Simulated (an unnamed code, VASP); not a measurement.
BN: VASP beside the unnamed code

Contents of POSCAR:

```
BN
1.0
    0.0000000000      1.7326212049      1.8770063053
    1.7326212049      0.0000000000      1.8770063053
    1.7326212049      1.7326212049      0.0000000000
B N
1 1
Direct
    0.0000000000      0.0000000000      0.0000000000
    0.7500000000      0.7500000000      0.7500000000
```

The input INCAR.step1:

```
SYSTEM = BN
ALGO = Normal ; EDIFF = 1E-5
ENCUT = 1460 ; GGA = PE
GGA_COMPAT = .False. ; ISMEAR = 0
LASPH = .True. ; LCHARG = .False.
LREAL = .False. ; LWAVE = .True.
NBANDS = 11 ; NELM = 120
PREC = Accurate ; SIGMA = 0.05
```

File INCAR.step2:

```
SYSTEM = BN
ALGO = Normal ; EDIFF = 1E-6
ENCUT = 1460 ; GGA_COMPAT = .False.
ISIF = 2 ; ISMEAR = 0
ISTART = 1 ; LASPH = .True.
LCHARG = .False. ; LMIXTAU = .True.
LREAL = .False. ; LWAVE = .False.
METAGGA = R2SCAN ; NBANDS = 11
NELM = 120 ; PREC = Accurate
SIGMA = 0.05
```

File KPOINTS:

```
k-points
0
Gamma
  12 12 12
  0 0 0
```

Input for the unnamed code:

```yaml
crystal:
  lattice:
    - [0.0, 1.7326212049, 1.8770063053]
    - [1.7326212049, 0.0, 1.8770063053]
    - [1.7326212049, 1.7326212049, 0.0]
  atoms:
    - { symbol: B, position: [0.0, 0.0, 0.0] }
    - { symbol: "N", position: [0.75, 0.75, 0.75] }
basis:
  ecutwfc: 500
kpoints:
  mp_grid: { grid: [12, 12, 12] }
hamiltonian:
  xc: r2scan
scf:
  occupations: { method: gaussian, width: 0.05 }
output:
  forces: true
  stress: true
  eigenvalues: true
```

Change from the starting cell: strain -0.040 along x and y, +0.040 along z, atoms carried along.

Alike in both runs: task single point; functional r2SCAN; k mesh 12 × 12 × 12; occupations gaussian, width 0.05 eV; no spin polarisation.

|  | VASP | unnamed code |
| --- | --- | --- |
| version | VASP 6.6.1 | unnamed code |
| potentials or method | VASP PAW PBE potentials, release 64 (B_h, N_h) | scalar-relativistic, plane waves, PAW |
| plane-wave cutoff (eV) | 1460 | 500 |
| valence electrons in the cell | 8 | 8 |

The unnamed code gave:

- gap on the k mesh at the Fermi level (eV): 4.29
- least direct gap on the mesh (eV): 9.35
- pressure (GPa): 18.0
- traceless stress, the component that is largest in VASP (GPa): -40.27

**Question.** What did VASP give for the same quantities?

**Answer.** gap on the k mesh at the Fermi level (eV): 4.28; least direct gap on the mesh (eV): 9.33; pressure (GPa): 17.5; traceless stress, the component that is largest in VASP (GPa): -40.37.

VASP's potentials were made for PBE, not for r2SCAN.

Run times:

|  | VASP | unnamed code |
| --- | --- | --- |
| wall time | not given | 2.8 s |
| run on | 1 core | 2 threads |
| processor | AMD EPYC 9R45 (Zen 5) | virtual AMD Turin (Zen 5) |
| launch command | `mpirun -np 1 vasp_std > vasp.out` | `dft run input.yaml --threads 2 --pin off --max-ram 5120MiB --backend cpu --events-out ev --progress --plain --runs-dir out` |

Each run was timed once on a shared host, so it is rough. A run may also have computed things that aren't shown. The unnamed code was a development build.
